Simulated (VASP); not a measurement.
# BiO (R3m) in VASP: a series of runs

The runs below take BiO through single point, with LDA, PBEsol, PBE.

All numbers are computed with VASP 6.6.1; they aren't measurements. Logs are shortened: lines on timing, memory, paths and dates and some standing lists are left out, and cuts for length are marked.

## 1. The cell of the first run

Symmetry: R3m, No. 160, trigonal system. The conventional cell has a = 3.927 Å, b = 3.927 Å, c = 9.134 Å, α = 90.00°, β = 90.00°, γ = 120.00°. Within 3.1 Å of Bi (site symmetry 3m) lie 4 O at 2.36 to 2.38 Å. Within 3.1 Å of O (site symmetry 3m) lie 4 Bi at 2.36 to 2.38 Å.

## 2. Single point, LDA

File INCAR:

```
SYSTEM = BiO
PREC = Accurate
ENCUT = 600
EDIFF = 1E-6
ISMEAR = -1
SIGMA = 0.05
LREAL = .FALSE.
LASPH = .TRUE.
NELM = 120
ALGO = Normal
ISIF = 2
LWAVE = .FALSE.
LCHARG = .FALSE.
GGA = CA
NBANDS = 18
GGA_COMPAT = .FALSE.
```

File KPOINTS:

```
Automatic mesh
0
G
  8 8 8
  0 0 0
```

File POSCAR:

```
BiO
1.0
    1.9633076873      1.1335162217      3.0445998678
   -1.9633076873      1.1335162217      3.0445998678
    0.0000000000     -2.2670324435      3.0445998678
Bi O
1 1
Direct
    0.0071320305      0.0071320305      0.0071320305
    0.2678679695      0.2678679695      0.2678679695
```

Potentials or basis: VASP PAW LDA potentials, release 64 (Bi_d, O).

On the command line:

```sh
$ cat potpaw_LDA.64/Bi_d/POTCAR potpaw_LDA.64/O/POTCAR > POTCAR
$ mpirun -np 1 vasp_std > vasp.out
```

OUTCAR:

```text
SYSTEM = BiO
   PREC = Accurate
   ENCUT = 600
   EDIFF = 1E-6
   ISMEAR = -1
   LREAL = .FALSE.
   LASPH = .TRUE.
   NELM = 120
   ISIF = 2
   GGA = CA

 ion  position               nearest neighbor table
   1  0.007  0.007  0.007-   2 2.36   2 2.36   2 2.36   2 2.38
   2  0.268  0.268  0.268-   1 2.36   1 2.36   1 2.36   1 2.38

  LATTYP: Found a trigonal (rhomboedric) cell.
 ALAT       =     3.7959220823
 COS(alpha) =     0.4649773707

  Lattice vectors:

 A1 = (   1.9633076873,   1.1335162217,   3.0445998678)
 A2 = (  -1.9633076873,   1.1335162217,   3.0445998678)
 A3 = (   0.0000000000,  -2.2670324435,   3.0445998678)

Analysis of symmetry for initial positions (statically):
=====================================================================
 Subroutine PRICEL returns:
 Original cell was already a primitive cell.

 Routine SETGRP: Setting up the symmetry group for a
 trigonal (rhombohedral) supercell.

 Subroutine GETGRP returns: Found  6 space group operations
 (whereof  6 operations were pure point group operations)
 out of a pool of 12 trial point group operations.

The static configuration has the point symmetry C_3v.

Analysis of symmetry for dynamics (positions and initial velocities):
=====================================================================
 Subroutine PRICEL returns:
 Original cell was already a primitive cell.

 Routine SETGRP: Setting up the symmetry group for a
 trigonal (rhombohedral) supercell.

 Subroutine GETGRP returns: Found  6 space group operations
 (whereof  6 operations were pure point group operations)
 out of a pool of 12 trial point group operations.

The dynamic configuration has the point symmetry C_3v.

 Subroutine INISYM returns: Found  6 space group operations
 (whereof  6 operations are pure point group operations),
 and found     1 'primitive' translations

----------------------------------------------------------------------------------------

                                     Primitive cell

  volume of cell :      40.6535

  direct lattice vectors                    reciprocal lattice vectors
     1.963307687  1.133516222  3.044599868     0.254672257  0.147035096  0.109483462
    -1.963307687  1.133516222  3.044599868    -0.254672257  0.147035096  0.109483462
     0.000000000 -2.267032444  3.044599868     0.000000000 -0.294070192  0.109483462

[... 78 lines left out ...]
   LNONCOLLINEAR =      F non collinear calculations
   LSORBIT =      F    spin-orbit coupling
   LASPH  =      T    aspherical Exc in radial PAW
   ENCUT  =  600.0 eV  44.10 Ry    6.64 a.u.   7.58  7.58  7.58*2*pi/ulx,y,z
   NELM   =    120;   NELMIN=  2; NELMDL= -5     # of ELM steps
   EDIFF  = 0.1E-05   stopping-criterion for ELM
   LREAL  =      F    real-space projection
   EDIFFG = 0.1E-04   stopping-criterion for IOM
   NSW    =      0    number of steps for IOM
   IBRION =     -1    ionic relax: 0-MD 1-quasi-New 2-CG
   NFREE  =      0    steps in history (QN), initial steepest desc. (CG)
   ISIF   =      2    stress and relaxation
   ISYM   =      2    0-nonsym 1-usesym 2-fastsym
   POTIM  = 0.5000    time-step for ionic-motion
   TEBEG  =    0.0;   TEEND  =   0.0 temperature during run
   PSTRESS=    0.0 pullay stress
   NELECT =      21.0000    total number of electrons
   NUPDOWN=      -1.0000    fix difference up-down
   EMIN   =  10.00;   EMAX   =-10.00  energy-range for DOS
   EFERMI =   0.00;   METHOD = LEGACY
   ISMEAR =    -1;   SIGMA  =   0.05  broadening in eV -4-tet -1-fermi 0-gaus
   EFERMI_NEDOS =   21; number of points for ismear=-14 and -15
   IALGO  =     38    algorithm
   IMIX   =      4    mixing-type and parameters
     AMIX     =   0.40;   BMIX     =  1.00
     AMIX_MAG =   1.60;   BMIX_MAG =  1.00
  volume/ion in A,a.u.               =      20.33       137.17
  Fermi-wavevector in a.u.,A,eV,Ry     =   1.313556  2.482262 23.475907  1.725431
  Thomas-Fermi vector in A             =   2.443871
   LORBIT       =      0    0 simple, 1 ext, 2 COOP (PROOUT), +10 PAW based schemes
   GGA     = CA    functional components
   LHFCALC =     F    Hartree Fock is set to
   AEXX    =    0.0000 exact exchange contribution
   IVDW    =     0    specifies the selected vdW correction
   LEPSILON=     F    determine dielectric tensor
   LRPA    =     F    only Hartree local field effects (RPA)
 non-spin polarized calculation
  energy-cutoff  :      600.00
  volume of cell :       40.65
 maximum number of plane-waves:      1384
   NGX = 15   NGY = 15   NGZ = 15

 number of electron      20.9999997 magnetization

 Free energy of the ion-electron system (eV)
  ---------------------------------------------------
  ext. energy  EPLUGINS =         0.00000000
  ---------------------------------------------------
  free energy    TOTEN  =       -11.32443325 eV

  energy without entropy =      -11.31342523  energy(sigma->0) =      -11.31892924

 E-fermi :   7.1390     XC(G=0): -10.4475

 val. band max:        7.0969783482   @ k =   0.5000   0.3750   0.2500
 cond. band min:       7.1684270761   @ k =  -0.2500   0.5000   0.2500
 fundamental gap:      0.0714487280
 Fermi energy:         7.1389875536

 k-point     1 :       0.0000    0.0000    0.0000
  band No.  band energies     occupation
      1     -16.6898      2.00000
      2     -16.6898      2.00000
      3     -16.6677      2.00000
      4     -16.6267      2.00000
      5     -16.6267      2.00000
      6     -12.7457      2.00000
[... 481 lines left out ...]
      5     -16.6052      2.00000
      6     -12.1388      2.00000
[... 10 lines left out ...]
     17      19.3359      0.00000
     18      21.0072      0.00000

 [... further k-points ...]

------------------------ aborting loop because EDIFF is reached ----------------------------------------

  FORCE on cell =-STRESS in cart. coord.  units (eV):
  Direction    XX          YY          ZZ          XY          YZ          ZX
  --------------------------------------------------------------------------------------
  -------------------------------------------------------------------------------------
  Total        0.0509301      0.0509301      0.0260610      0.0000000     -0.0000000      0.0000000
  in kB        2.0071864      2.0071864      1.0270808      0.0000000     -0.0000000      0.0000000
  external PRESSURE =       1.6804846 kB  Pullay stress =       0.0000000 kB

 VOLUME and BASIS-vectors are now :
 -----------------------------------------------------------------------------
  energy-cutoff  :      600.00
  volume of cell :       40.65
      direct lattice vectors                 reciprocal lattice vectors
     1.963307687  1.133516222  3.044599868     0.254672257  0.147035096  0.109483462
    -1.963307687  1.133516222  3.044599868    -0.254672257  0.147035096  0.109483462
     0.000000000 -2.267032444  3.044599868     0.000000000 -0.294070192  0.109483462

 POSITION                                       TOTAL-FORCE (eV/Angst)
 -----------------------------------------------------------------------------------
      0.00000     -0.00000      0.06514         0.000000      0.000000     -0.002591
      0.00000     -0.00000      2.44665         0.000000     -0.000000      0.002591
 -----------------------------------------------------------------------------------
    total drift:                                0.000000      0.000000     -0.000123

  FREE ENERGIE OF THE ION-ELECTRON SYSTEM (eV)
  ---------------------------------------------------
  free  energy   TOTEN  =       -11.3244332547 eV

  energy  without entropy=      -11.3134252327  energy(sigma->0) =      -11.31892924
```

OSZICAR:

```text
N       E                     dE             d eps       ncg     rms          rms(c)
DAV:   1     0.196977618273E+03    0.19698E+03   -0.11745E+04  2370   0.148E+03
DAV:   2     0.420371453435E+01   -0.19277E+03   -0.18490E+03  2454   0.400E+02
DAV:   3    -0.129117741302E+02   -0.17115E+02   -0.16936E+02  2750   0.117E+02
DAV:   4    -0.133161025123E+02   -0.40433E+00   -0.40330E+00  2860   0.185E+01
DAV:   5    -0.133283668598E+02   -0.12264E-01   -0.12263E-01  3168   0.314E+00    0.849E+00
DAV:   6    -0.116554798166E+02    0.16729E+01   -0.15171E+01  3348   0.350E+01    0.494E+00
DAV:   7    -0.113487282632E+02    0.30675E+00   -0.23275E+00  2626   0.874E+00    0.140E+00
DAV:   8    -0.113662950992E+02   -0.17567E-01   -0.49483E-01  2450   0.501E+00    0.161E+00
DAV:   9    -0.113246274368E+02    0.41668E-01   -0.76451E-02  2500   0.195E+00    0.170E-01
DAV:  10    -0.113246206823E+02    0.67545E-05   -0.45276E-03  2644   0.447E-01    0.118E-01
DAV:  11    -0.113244298946E+02    0.19079E-03   -0.92469E-04  2610   0.189E-01    0.910E-03
DAV:  12    -0.113244342162E+02   -0.43216E-05   -0.29944E-05  2668   0.388E-02    0.925E-03
DAV:  13    -0.113244332547E+02    0.96149E-06   -0.34647E-06  2588   0.136E-02
   1 F= -.11324433E+02 E0= -.11318929E+02  d E =-.110080E-01
```

stdout:

```text
POSCAR found type information on POSCAR BiO
 POSCAR found :  2 types and       2 ions
 scaLAPACK will be used
 LDA part: xc-table for (Slater(with rela. corr.)+CA(PZ))
 , standard interpolation
 POSCAR, INCAR and KPOINTS ok, starting setup
 FFT: planning ... GRIDC
 FFT: planning ... GRID_SOFT
 FFT: planning ... GRID
 WAVECAR not read
 entering main loop
```

It took 93 s on 1 thread of Intel Xeon 8259CL, shared host; peak memory 0.18 GiB.

Results:

```
Free energy : -11.3244 eV
Pressure    : 0.2 GPa
```

Forces on the atoms (eV/Å):
```
Bi   0.000  0.000 -0.003
O    0.000  0.000  0.003
```

Stress tensor (GPa, compression positive):
```
0.20 0.00 0.00
0.00 0.20 0.00
0.00 0.00 0.10
```

Caveat: spin-orbit coupling is left out, which moves the levels of the heavy elements; an odd number of electrons without spin polarisation forces a metal; a magnetic or distorted state may lie lower.

## 3. Single point, PBEsol

This run uses another cell than the first one, of 20.87 Å³/atom, 1.027 times its volume.

File INCAR:

```
PREC = Accurate ; ENCUT = 600
EDIFF = 1E-6 ; ISMEAR = -1
SIGMA = 0.05 ; LREAL = False
LASPH = True ; NELM = 120
ALGO = Normal ; ISIF = 2
LWAVE = False ; LCHARG = False
GGA = PS ; NBANDS = 18
GGA_COMPAT = False
```

File KPOINTS:

```
Automatic mesh
0
Gamma
  8 8 8
```

File POSCAR:

```
BiO
1.0
    1.9763164180      1.1410268160      3.0847725089
   -1.9763164180      1.1410268160      3.0847725089
    0.0000000000     -2.2820536319      3.0847725089
Bi O
1 1
Direct
    0.0078392777      0.0078392777      0.0078392777
    0.2671607223      0.2671607223      0.2671607223
```

Potentials or basis: VASP PAW PBE potentials, release 64 (Bi_d, O).

On the command line:

```sh
$ cat potpaw_PBE.64/Bi_d/POTCAR potpaw_PBE.64/O/POTCAR > POTCAR
$ mpirun -np 1 vasp_std > vasp.out
```

OUTCAR:

```text
PREC = Accurate
   ENCUT = 600
   EDIFF = 1E-6
   ISMEAR = -1
   LREAL = False
   LASPH = True
   NELM = 120
   ISIF = 2
   GGA = PS

 ion  position               nearest neighbor table
   1  0.008  0.008  0.008-   2 2.38   2 2.38   2 2.38   2 2.40
   2  0.267  0.267  0.267-   1 2.38   1 2.38   1 2.38   1 2.40

  LATTYP: Found a trigonal (rhomboedric) cell.
 ALAT       =     3.8371330718
 COS(alpha) =     0.4694464423

  Lattice vectors:

 A1 = (   1.9763164180,   1.1410268160,   3.0847725089)
 A2 = (  -1.9763164180,   1.1410268160,   3.0847725089)
 A3 = (   0.0000000000,  -2.2820536319,   3.0847725089)

Analysis of symmetry for initial positions (statically):
=====================================================================
 Subroutine PRICEL returns:
 Original cell was already a primitive cell.

 Routine SETGRP: Setting up the symmetry group for a
 trigonal (rhombohedral) supercell.

 Subroutine GETGRP returns: Found  6 space group operations
 (whereof  6 operations were pure point group operations)
 out of a pool of 12 trial point group operations.

[... 152 lines left out ...]

 Free energy of the ion-electron system (eV)
  ---------------------------------------------------
  ext. energy  EPLUGINS =         0.00000000
  ---------------------------------------------------
  free energy    TOTEN  =       -10.60489110 eV

  energy without entropy =      -10.59402597  energy(sigma->0) =      -10.59945854

 E-fermi :   6.9403     XC(G=0): -10.1575

 val. band max:        6.8916930221   @ k =   0.5000   0.3750   0.2500
 cond. band min:       6.9900395158   @ k =  -0.2500   0.5000   0.2500
 fundamental gap:      0.0983464937
 Fermi energy:         6.9403174585

 k-point     1 :       0.0000    0.0000    0.0000
  band No.  band energies     occupation
      1     -16.8648      2.00000
      2     -16.8648      2.00000
      3     -16.8463      2.00000
      4     -16.8145      2.00000
      5     -16.8145      2.00000
      6     -12.9301      2.00000
[... 481 lines left out ...]
      5     -16.7937      2.00000
      6     -12.3828      2.00000
[... 10 lines left out ...]
     17      18.9162      0.00000
     18      20.7134      0.00000

 [... further k-points ...]
[... 5 lines left out ...]
  --------------------------------------------------------------------------------------
  -------------------------------------------------------------------------------------
  Total        0.0044951      0.0044951     -0.0068610      0.0000000     -0.0000000      0.0000000
  in kB        0.1725541      0.1725541     -0.2633732      0.0000000     -0.0000000      0.0000000
  external PRESSURE =       0.0272450 kB  Pullay stress =       0.0000000 kB

 VOLUME and BASIS-vectors are now :
 -----------------------------------------------------------------------------
  energy-cutoff  :      600.00
  volume of cell :       41.74
      direct lattice vectors                 reciprocal lattice vectors
     1.976316418  1.141026816  3.084772509     0.252995925  0.146067265  0.108057671
    -1.976316418  1.141026816  3.084772509    -0.252995925  0.146067265  0.108057671
     0.000000000 -2.282053632  3.084772509     0.000000000 -0.292134531  0.108057671

 POSITION                                       TOTAL-FORCE (eV/Angst)
 -----------------------------------------------------------------------------------
      0.00000      0.00000      0.07255         0.000000     -0.000000     -0.000277
      0.00000      0.00000      2.47239         0.000000      0.000000      0.000277
 -----------------------------------------------------------------------------------
    total drift:                               -0.000000      0.000000     -0.000026

  FREE ENERGIE OF THE ION-ELECTRON SYSTEM (eV)
  ---------------------------------------------------
  free  energy   TOTEN  =       -10.6048911004 eV

  energy  without entropy=      -10.5940259719  energy(sigma->0) =      -10.59945854
```

OSZICAR:

```text
N       E                     dE             d eps       ncg     rms          rms(c)
DAV:   1     0.196530361529E+03    0.19653E+03   -0.11725E+04  2358   0.145E+03
DAV:   2     0.519882323558E+01   -0.19133E+03   -0.18378E+03  2422   0.395E+02
DAV:   3    -0.120172719009E+02   -0.17216E+02   -0.17001E+02  2786   0.116E+02
DAV:   4    -0.124272477587E+02   -0.40998E+00   -0.40934E+00  2792   0.187E+01
DAV:   5    -0.124406563461E+02   -0.13409E-01   -0.13407E-01  3126   0.326E+00    0.808E+00
DAV:   6    -0.109208574838E+02    0.15198E+01   -0.14263E+01  3344   0.334E+01    0.494E+00
DAV:   7    -0.106238578348E+02    0.29700E+00   -0.22276E+00  2740   0.838E+00    0.141E+00
DAV:   8    -0.106390382589E+02   -0.15180E-01   -0.41993E-01  2448   0.475E+00    0.152E+00
DAV:   9    -0.106048864454E+02    0.34152E-01   -0.62168E-02  2524   0.182E+00    0.144E-01
DAV:  10    -0.106051501244E+02   -0.26368E-03   -0.43935E-03  2554   0.413E-01    0.144E-01
DAV:  11    -0.106048881537E+02    0.26197E-03   -0.10724E-03  2538   0.198E-01    0.122E-02
DAV:  12    -0.106048927574E+02   -0.46037E-05   -0.31246E-05  2686   0.406E-02    0.121E-02
DAV:  13    -0.106048909928E+02    0.17646E-05   -0.56547E-06  2580   0.155E-02    0.149E-03
DAV:  14    -0.106048911004E+02   -0.10762E-06   -0.56941E-07  1412   0.527E-03
   1 F= -.10604891E+02 E0= -.10599459E+02  d E =-.108651E-01
```

Wall time 77 s (1 thread of Intel Xeon 8259CL, shared host); peak memory 0.21 GiB.

What came out:

* Free energy: -10.6049 eV
* Pressure: 0.0 GPa

Caveat: the PAW data sets were made with another functional, which shifts forces and pressure a little; spin-orbit coupling is left out, which moves the levels of the heavy elements; an odd number of electrons without spin polarisation forces a metal; a magnetic or distorted state may lie lower.

(Part 1 of 2 ends here.)
